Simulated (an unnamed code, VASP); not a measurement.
# KBr: VASP beside the unnamed code

```
K Br
1.0
     0.00000    3.30244    3.26545
     3.30244    0.00000    3.26545
     3.30244    3.30244    0.00000
K Br
1 1
Direct
  0.00000 0.00000 0.00000
  0.50000 0.50000 0.50000
```

Change from the starting cell: uniaxial_z strain -1.1%.

Alike in both runs: task single point; functional r2SCAN; k mesh 6 × 6 × 6; no spin polarisation.

```csv
,VASP,unnamed code
version,VASP 6.6.1,unnamed code
potentials or method,"VASP PAW PBE potentials, release 64 (K_sv, Br)","plane waves, PAW"
plane-wave cutoff (eV),520,500
occupations,"gaussian, width 0.01 eV",fixed
valence electrons in the cell,16,16
```

|  | VASP | unnamed code | unnamed code less VASP |
| --- | --- | --- | --- |
| gap on the k mesh at the Fermi level (eV) | 5.10 | 5.10 | -0.002 |
| pressure (GPa) | 0.2 | 0.2 | 0.00 |
| traceless stress, the component that is largest in VASP (GPa) | 0.28 | 0.28 | -0.003 |

VASP's potentials were made for PBE, not for r2SCAN.

Run times:

|  | VASP | unnamed code |
| --- | --- | --- |
| wall time | not given | 2.9 s |
| run on | 1 core | 4 threads |
| processor | AMD EPYC 7R43 (Zen 3) | Arm Neoverse N1 |
| launch command | `mpirun -np 1 vasp_std > vasp.out` | `dft run input.yaml --threads 4 --pin off --max-ram 3686MiB --backend cpu --events-out ev --progress --plain --runs-dir out` |

Each run was timed once on a host shared with other jobs, which can slow it. A run may also have computed things that aren't shown. The unnamed code was a development build. These times show the scale of the cost.
